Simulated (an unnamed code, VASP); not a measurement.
# Si2Br3: VASP beside the unnamed code

The input INCAR:

```
ALGO = Normal ; EDIFF = 1E-6
EDIFFG = -0.04 ; ENCUT = 600
GGA = PE ; IBRION = 2
ISIF = 3 ; ISMEAR = 0
LASPH = True ; LCHARG = False
LREAL = False ; LWAVE = False
NELM = 100 ; NSW = 90
PREC = Accurate ; SIGMA = 0.1
```

The input KPOINTS:

```
k-points
0
Gamma
  3 3 6
```

File POSCAR:

```
Si2Br3
1.0
    7.4725797146      0.0000000000      0.0000000000
   -3.7362898573      6.4714438647      0.0000000000
    0.0000000000      0.0000000000      3.6451308465
Si Br
2 3
Direct
    0.3333333333      0.6666666667      0.5000000000
    0.6666666667      0.3333333333      0.5000000000
    0.5000000000      0.0000000000      0.0000000000
    0.0000000000      0.5000000000      0.0000000000
    0.5000000000      0.5000000000      0.0000000000
```

Input for the unnamed code:

```yaml
crystal:
  lattice:
    - [7.4725797146, 0.0, 0.0]
    - [-3.7362898573, 6.4714438647, 0.0]
    - [0.0, 0.0, 3.6451308465]
  atoms:
    - { symbol: Si, position: [0.3333333333, 0.6666666667, 0.5] }
    - { symbol: Si, position: [0.6666666667, 0.3333333333, 0.5] }
    - { symbol: Br, position: [0.5, 0.0, 0.0] }
    - { symbol: Br, position: [0.0, 0.5, 0.0] }
    - { symbol: Br, position: [0.5, 0.5, 0.0] }
basis:
  ecutwfc: 420
kpoints:
  mp_grid: { grid: [3, 3, 6] }
hamiltonian:
  xc: pbe
scf:
  occupations: { method: gaussian, width: 0.1 }
  lower_state_search: "off"
output:
  forces: true
  stress: true
  eigenvalues: true
relax:
  adjacent_minimum: "off"
  f_tol: 0.04
  max_steps: 70
  cell: { stress_tol: 0.4 }
```

Alike in both runs: task relaxation of cell and atoms; functional PBE; k mesh 3 × 3 × 6; occupations gaussian, width 0.1 eV; no spin polarisation.

|  | VASP | unnamed code |
| --- | --- | --- |
| version | VASP 6.6.1 | unnamed code |
| potentials or method | VASP PAW PBE potentials, release 64 (Si, Br) | scalar-relativistic, plane waves, PAW |
| plane-wave cutoff (eV) | 600 | 420 |
| valence electrons in the cell | 29 | 29 |

The unnamed code gave:

```
gap on the k mesh at the Fermi level, each at its own relaxed structure (eV)  : none
relaxed volume (Å³/atom)                                                      : 35.61
relaxed length of the cell vector where the two differ most in proportion (Å) : 3.576
```

Estimate VASP's values.

gap on the k mesh at the Fermi level, each at its own relaxed structure (eV): none; relaxed volume (Å³/atom): 35.75; relaxed length of the cell vector where the two differ most in proportion (Å): 3.558.

A gap of «none» marks a metal or a gap that the smearing closes.

Time and hardware:

- unnamed code: 23 s of wall time on 1 thread of an Intel Xeon at 2.5 GHz (Skylake/Cascade Lake), started by `dft run input.yaml --threads 1 --pin off --max-ram 2560MiB --backend cpu --events-out ev --progress --plain --runs-dir out`.

Each run was timed once on a host shared with other jobs, which can slow it. The unnamed code's time covers its whole relaxation, of 3 steps. The unnamed code was a development build.
